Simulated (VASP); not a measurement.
Write the native input for VASP 6.6.1 that does the following.

| Item | Value |
| --- | --- |
| Task | single point |
| Functional | r2SCAN |
| Potentials or basis | VASP PAW PBE potentials, release 64 (Ni, O) |
| Cutoff | 660 eV |
| k mesh | 2 × 2 × 2 |
| Occupations | fermi-dirac, width 0.1 eV |
| Spin | no spin polarisation |
| Dipole correction | no |
| Further INCAR settings | ALGO = Normal; EDIFF = 1e-06; NBANDS = 15 |

Crystal: NiO.

```
CELL_PARAMETERS angstrom
0.00000 2.08500 2.08500
2.08500 0.00000 2.08500
2.08500 2.08500 0.00000
ATOMIC_POSITIONS crystal
Ni 0.00000 0.00000 0.00000
O 0.50000 0.50000 0.50000
```

These files were run (other wordings do the same):

POSCAR

```
NiO
1.0
    0.0000000000      2.0850000000      2.0850000000
    2.0850000000      0.0000000000      2.0850000000
    2.0850000000      2.0850000000      0.0000000000
Ni O
1 1
Direct
    0.0000000000      0.0000000000      0.0000000000
    0.5000000000      0.5000000000      0.5000000000
```

INCAR.step1

```
SYSTEM = NiO
  PREC = Accurate
  ENCUT = 660
  ISMEAR = -1
  SIGMA = 0.1
  LREAL = .FALSE.
  LASPH = .TRUE.
  NELM = 120
  NBANDS = 15
  GGA = PE
  ALGO = Normal
  EDIFF = 1E-5
  LWAVE = .TRUE.
  LCHARG = .FALSE.
  GGA_COMPAT = .FALSE.
```

INCAR.step2

```
SYSTEM = NiO
  PREC = Accurate
  ENCUT = 660
  EDIFF = 1E-6
  ISMEAR = -1
  SIGMA = 0.1
  LREAL = .FALSE.
  LASPH = .TRUE.
  NELM = 120
  ALGO = Normal
  ISIF = 2
  LWAVE = .FALSE.
  LCHARG = .FALSE.
  METAGGA = R2SCAN
  LMIXTAU = .TRUE.
  NBANDS = 15
  ISTART = 1
  GGA_COMPAT = .FALSE.
```

KPOINTS

```
regular mesh
0
G
  2 2 2
  0 0 0
```

Potentials or basis: VASP PAW PBE potentials, release 64 (Ni, O).

Launch:

```sh
$ cat potpaw_PBE.64/Ni/POTCAR potpaw_PBE.64/O/POTCAR > POTCAR
$ cp INCAR.step1 INCAR
$ mpirun -np 1 vasp_std > vasp.out
$ cp INCAR.step2 INCAR
$ mpirun -np 1 vasp_std > vasp.out
```

It gave:

* Pressure: -16.2 GPa
* Band gap on the k mesh: zero (band 8 reaches 9.46 eV, above the bottom of band 9 at 6.70 eV)

Caveat: the k points lie up to 1.30 Å⁻¹ apart; the PAW data sets were made with another functional, which shifts forces and pressure a little; the run has no spin polarisation; semilocal functionals often make such compounds metallic where correlation or magnetic order opens a gap, which also shifts bond lengths.

Wall time 33 s on 1 thread of Intel(R) Xeon(R) Platinum 8259CL CPU @ 2.50GHz (Skylake/Cascade Lake), with other jobs on the host, peak memory 0.15 GiB.
